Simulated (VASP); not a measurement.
# InGaAs2 (P-4m2) in VASP: single point with PBEsol

Aim: the single point of InGaAs2 with PBEsol.

Program: VASP 6.6.1. These are calculated values, not measurements. Logs are shortened: lines on timing, memory, paths and dates and some standing lists are left out, and cuts for length are marked.

## (1) The cell of the first run

The structure is tetragonal, space group P-4m2 (No. 115). The conventional cell has a = 4.225 Å, b = 4.225 Å, c = 5.962 Å, α = 90.00°, β = 90.00°, γ = 90.00°. In (site symmetry -4m2) has 4 As at 2.65 Å within 3.5 Å. Ga (site symmetry -4m2) has 4 As at 2.52 Å within 3.3 Å. As (site symmetry 2mm) has 2 Ga at 2.52 Å and 2 In at 2.65 Å within 3.3 Å.

## (2) Single point, PBEsol

Input file INCAR:

```
PREC = Accurate ; ENCUT = 520
EDIFF = 1E-6 ; ISMEAR = -5
SIGMA = 0.15 ; LREAL = False
LASPH = True ; NELM = 80
ALGO = Normal ; ISIF = 2
LWAVE = False ; LCHARG = True
GGA = PS ; LELF = True
LVHAR = True ; NBANDS = 26
```

Input file KPOINTS:

```
Automatic mesh
0
Gamma
  12 12 10
```

Input file POSCAR:

```
InGaAs2
1.0
    4.2250012014      0.0000000000      0.0000000000
    0.0000000000      4.2250012014      0.0000000000
    0.0000000000      0.0000000000      5.9621480000
In Ga As
1 1 2
Direct
    0.0000000000      0.0000000000      0.5000000000
    0.5000000000      0.5000000000      0.0000000000
    0.5000000000      0.0000000000      0.7684750000
    0.0000000000      0.5000000000      0.2315250000
```

Potentials or basis: VASP PAW PBE potentials, release 64 (In_d, Ga_d, As).

The run is started by

```bash
$ cat potpaw_PBE.64/In_d/POTCAR potpaw_PBE.64/Ga_d/POTCAR potpaw_PBE.64/As/POTCAR > POTCAR
$ mpirun -np 1 vasp_std > vasp.out
```

OUTCAR:

```text
PREC = Accurate
   ENCUT = 520
   EDIFF = 1E-6
   ISMEAR = -5
   LREAL = False
   LASPH = True
   NELM = 80
   ISIF = 2
   GGA = PS

 ion  position               nearest neighbor table
   1  0.000  0.000  0.500-   3 2.65   4 2.65   4 2.65   3 2.65
   2  0.500  0.500  0.000-   3 2.52   4 2.52   3 2.52   4 2.52
   3  0.500  0.000  0.768-   2 2.52   2 2.52   1 2.65   1 2.65
   4  0.000  0.500  0.232-   2 2.52   2 2.52   1 2.65   1 2.65

  LATTYP: Found a simple tetragonal cell.
 ALAT       =     4.2250012014
 C/A-ratio  =     1.4111588887

  Lattice vectors:

 A1 = (   4.2250012014,   0.0000000000,   0.0000000000)
 A2 = (   0.0000000000,   4.2250012014,   0.0000000000)
 A3 = (   0.0000000000,   0.0000000000,   5.9621480000)

Analysis of symmetry for initial positions (statically):
=====================================================================
 Subroutine PRICEL returns:
 Original cell was already a primitive cell.

 Routine SETGRP: Setting up the symmetry group for a
 simple tetragonal supercell.

 Subroutine GETGRP returns: Found  8 space group operations
 (whereof  8 operations were pure point group operations)
 out of a pool of 16 trial point group operations.

The static configuration has the point symmetry D_2d.

Analysis of symmetry for dynamics (positions and initial velocities):
=====================================================================
 Subroutine PRICEL returns:
 Original cell was already a primitive cell.

 Routine SETGRP: Setting up the symmetry group for a
 simple tetragonal supercell.

 Subroutine GETGRP returns: Found  8 space group operations
 (whereof  8 operations were pure point group operations)
 out of a pool of 16 trial point group operations.

The dynamic configuration has the point symmetry D_2d.

 Subroutine INISYM returns: Found  8 space group operations
 (whereof  8 operations are pure point group operations),
 and found     1 'primitive' translations

----------------------------------------------------------------------------------------

                                     Primitive cell

  volume of cell :     106.4281

  direct lattice vectors                    reciprocal lattice vectors
     4.225001201  0.000000000  0.000000000     0.236686323  0.000000000  0.000000000
     0.000000000  4.225001201  0.000000000     0.000000000  0.236686323  0.000000000
     0.000000000  0.000000000  5.962148000     0.000000000  0.000000000  0.167724786

  length of vectors
     4.225001201  4.225001201  5.962148000     0.236686323  0.236686323  0.167724786

  position of ions in fractional coordinates (direct lattice)
     0.000000000  0.000000000  0.500000000
     0.500000000  0.500000000  0.000000000
     0.500000000  0.000000000  0.768475000
     0.000000000  0.500000000  0.231525000

  ion indices of the primitive-cell ions
   primitive index   ion index
                 1           1
                 2           2
                 3           3
                 4           4

----------------------------------------------------------------------------------------

 KPOINTS: Automatic mesh

Automatic generation of k-mesh.
 Grid dimensions read from file:
 generate k-points for:   12   12   10

 Generating k-lattice:

  Cartesian coordinates                     Fractional coordinates (reciprocal lattice)
     0.019723860  0.000000000  0.000000000     0.083333333  0.000000000  0.000000000
     0.000000000  0.019723860  0.000000000     0.000000000  0.083333333  0.000000000
     0.000000000  0.000000000  0.016772479     0.000000000  0.000000000  0.100000000

  Length of vectors
     0.019723860  0.019723860  0.016772479

  Shift w.r.t. Gamma in fractional coordinates (k-lattice)
     0.000000000  0.000000000  0.000000000

 TETIRR: Found   2160 inequivalent tetrahedra from     8640

 Subroutine IBZKPT returns following result:
 ===========================================

 Found    168 irreducible k-points:

 Following reciprocal coordinates:
            Coordinates               Weight
  0.000000  0.000000  0.000000      1.000000
  0.083333  0.000000  0.000000      4.000000
  0.166667  0.000000  0.000000      4.000000
  0.250000  0.000000  0.000000      4.000000
  0.333333  0.000000  0.000000      4.000000
  0.416667  0.000000  0.000000      4.000000
[... 16 lines left out ...]
  0.333333  0.333333  0.000000      4.000000
  0.416667  0.333333  0.000000      8.000000
 [... further k-points ...]
   k-points           NKPTS =    168   k-points in BZ     NKDIM =    168   number of bands    NBANDS=     26
   number of dos      NEDOS =    301   number of ions     NIONS =      4
   total plane-waves  NPLWV =  49152
   dimension x,y,z NGX =    32 NGY =   32 NGZ =   48
   dimension x,y,z NGXF=    64 NGYF=   64 NGZF=   96
   ions per type =               1   1   2
   NGX,Y,Z   is equivalent  to a cutoff of  12.59, 12.59, 13.38 a.u.
   NGXF,Y,Z  is equivalent  to a cutoff of  25.18, 25.18, 26.77 a.u.
 SYSTEM =  unknown system
   PREC   = accura    normal or accurate (medium, high low for compatibility)
   ISTART =      0    job   : 0-new  1-cont  2-samecut
   ICHARG =      2    charge: 1-file 2-atom 10-const
   ISPIN  =      1    spin polarized calculation?
   LNONCOLLINEAR =      F non collinear calculations
   LSORBIT =      F    spin-orbit coupling
   LASPH  =      T    aspherical Exc in radial PAW
   ENCUT  =  520.0 eV  38.22 Ry    6.18 a.u.   7.86  7.86 11.09*2*pi/ulx,y,z
   NELM   =     80;   NELMIN=  2; NELMDL= -5     # of ELM steps
   EDIFF  = 0.1E-05   stopping-criterion for ELM
   LREAL  =      F    real-space projection
   EDIFFG = 0.1E-04   stopping-criterion for IOM
   NSW    =      0    number of steps for IOM
   IBRION =     -1    ionic relax: 0-MD 1-quasi-New 2-CG
   NFREE  =      0    steps in history (QN), initial steepest desc. (CG)
   ISIF   =      2    stress and relaxation
   ISYM   =      2    0-nonsym 1-usesym 2-fastsym
   POTIM  = 0.5000    time-step for ionic-motion
   TEBEG  =    0.0;   TEEND  =   0.0 temperature during run
   PSTRESS=    0.0 pullay stress
   NELECT =      36.0000    total number of electrons
   NUPDOWN=      -1.0000    fix difference up-down
   EMIN   =  10.00;   EMAX   =-10.00  energy-range for DOS
   EFERMI =   0.00;   METHOD = LEGACY
   ISMEAR =    -5;   SIGMA  =   0.15  broadening in eV -4-tet -1-fermi 0-gaus
   EFERMI_NEDOS =   21; number of points for ismear=-14 and -15
   IALGO  =     38    algorithm
   IMIX   =      4    mixing-type and parameters
     AMIX     =   0.40;   BMIX     =  1.00
     AMIX_MAG =   1.60;   BMIX_MAG =  1.00
  volume/ion in A,a.u.               =      26.61       179.55
  Fermi-wavevector in a.u.,A,eV,Ry     =   1.140662  2.155538 17.702664  1.301109
  Thomas-Fermi vector in A             =   2.277363
   LORBIT       =      0    0 simple, 1 ext, 2 COOP (PROOUT), +10 PAW based schemes
   GGA     = PS    functional components
   LHFCALC =     F    Hartree Fock is set to
   AEXX    =    0.0000 exact exchange contribution
   IVDW    =     0    specifies the selected vdW correction
   LEPSILON=     F    determine dielectric tensor
   LRPA    =     F    only Hartree local field effects (RPA)
 non-spin polarized calculation
 Fermi weights with tetrahedron method with Bloechl corrections
  energy-cutoff  :      520.00
  volume of cell :      106.43
 maximum number of plane-waves:      2916
 NGX is ok and might be reduce to    32

 number of electron      35.9999991 magnetization

 Free energy of the ion-electron system (eV)
  ---------------------------------------------------
  ext. energy  EPLUGINS =         0.00000000
  ---------------------------------------------------
  free energy    TOTEN  =       -17.46251833 eV

  energy without entropy =      -17.46251833  energy(sigma->0) =      -17.46251833

 E-fermi :   3.6039     XC(G=0):  -9.2611

 val. band max:        3.6023304041   @ k =   0.0000   0.0000   0.0000
 cond. band min:       3.6023304042   @ k =   0.0000   0.0000   0.0000
 fundamental gap:      0.0000000001
 Fermi energy:         3.6038877311

 k-point     1 :       0.0000    0.0000    0.0000
  band No.  band energies     occupation
      1     -11.1747      2.00000
      2     -11.1199      2.00000
      3     -11.1199      2.00000
      4     -11.0911      2.00000
      5     -11.0600      2.00000
      6     -10.7227      2.00000
[... 18 lines left out ...]
     25      10.6802      0.00000
     26      12.6922      0.00000

 k-point     2 :       0.0833    0.0000    0.0000
  band No.  band energies     occupation
      1     -11.1736      2.00000
      2     -11.1216      2.00000
      3     -11.1197      2.00000
      4     -11.0905      2.00000
      5     -11.0604      2.00000
      6     -10.7201      2.00000
[... 18 lines left out ...]
     25      10.9838      0.00000
     26      12.1369      0.00000

 k-point     3 :       0.1667    0.0000    0.0000
  band No.  band energies     occupation
      1     -11.1708      2.00000
      2     -11.1262      2.00000
      3     -11.1193      2.00000
      4     -11.0889      2.00000
      5     -11.0614      2.00000
      6     -10.7134      2.00000
[... 18 lines left out ...]
     25      11.4510      0.00000
     26      11.5944      0.00000

 k-point     4 :       0.2500    0.0000    0.0000
  band No.  band energies     occupation
      1     -11.1672      2.00000
      2     -11.1322      2.00000
      3     -11.1188      2.00000
      4     -11.0867      2.00000
      5     -11.0629      2.00000
      6     -10.7056      2.00000
[... 18 lines left out ...]
     25      10.8738      0.00000
     26      10.9209      0.00000
[... 496 lines left out ...]
      1     -11.1643      2.00000
      2     -11.1546      2.00000
      3     -11.1071      2.00000
      4     -11.0813      2.00000
      5     -11.0697      2.00000
      6     -10.6910      2.00000
[... 18 lines left out ...]
     25      11.3955      0.00000
     26      11.5694      0.00000

 k-point    23 :       0.3333    0.3333    0.0000
  band No.  band energies     occupation
      1     -11.1642      2.00000
      2     -11.1559      2.00000
      3     -11.1056      2.00000
      4     -11.0820      2.00000
      5     -11.0698      2.00000
      6     -10.6844      2.00000
[... 18 lines left out ...]
     25      10.9789      0.00000
     26      11.1636      0.00000

 k-point    24 :       0.4167    0.3333    0.0000
  band No.  band energies     occupation
      1     -11.1651      2.00000
      2     -11.1598      2.00000
      3     -11.1025      2.00000
      4     -11.0811      2.00000
      5     -11.0711      2.00000
      6     -10.6847      2.00000
[... 18 lines left out ...]
     25      11.3875      0.00000
     26      11.6761      0.00000

 [... further k-points ...]

------------------------ aborting loop because EDIFF is reached ----------------------------------------

  FORCE on cell =-STRESS in cart. coord.  units (eV):
  Direction    XX          YY          ZZ          XY          YZ          ZX
  --------------------------------------------------------------------------------------
  -------------------------------------------------------------------------------------
  Total       -1.7937221     -1.7937221     -1.5275959      0.0000000      0.0000000      0.0000000
  in kB      -27.0028323    -27.0028323    -22.9965469      0.0000000      0.0000000      0.0000000
  external PRESSURE =     -25.6674039 kB  Pullay stress =       0.0000000 kB

 VOLUME and BASIS-vectors are now :
 -----------------------------------------------------------------------------
  energy-cutoff  :      520.00
  volume of cell :      106.43
      direct lattice vectors                 reciprocal lattice vectors
     4.225001201  0.000000000  0.000000000     0.236686323  0.000000000  0.000000000
     0.000000000  4.225001201  0.000000000     0.000000000  0.236686323  0.000000000
     0.000000000  0.000000000  5.962148000     0.000000000  0.000000000  0.167724786

 POSITION                                       TOTAL-FORCE (eV/Angst)
 -----------------------------------------------------------------------------------
      0.00000      0.00000      2.98107         0.000000      0.000000      0.000000
      2.11250      2.11250      0.00000         0.000000     -0.000000      0.000000
      2.11250      0.00000      4.58176         0.000000      0.000000      0.035276
      0.00000      2.11250      1.38039        -0.000000      0.000000     -0.035276
 -----------------------------------------------------------------------------------
    total drift:                                0.000000     -0.000000     -0.000000

  FREE ENERGIE OF THE ION-ELECTRON SYSTEM (eV)
  ---------------------------------------------------
  free  energy   TOTEN  =       -17.4625183340 eV

  energy  without entropy=      -17.4625183340  energy(sigma->0) =      -17.46251833
```

Run time: 5.3 min. Hardware: 1 thread of Intel Xeon Platinum 8375C at 2.90GHz (Ice Lake), shared host; peak memory 0.59 GiB.

Results:

```yaml
Free_energy: -17.4625 eV
Pressure: -2.6 GPa
Largest_force: 0.035 eV/Å
Band_gap_on_the_k_mesh: zero (filled and empty bands touch)
```

Forces on the atoms (eV/Å):
```
In   0.000  0.000  0.000
Ga   0.000  0.000  0.000
As   0.000  0.000  0.035
As   0.000  0.000 -0.035
```

Caveat: semilocal functionals underestimate gaps, and a narrow one can read as zero; the PAW data sets were made with another functional, which shifts forces and pressure a little; spin-orbit coupling is left out, which moves the levels of the heavy elements; tetrahedron occupations give inexact forces and stress in metals.
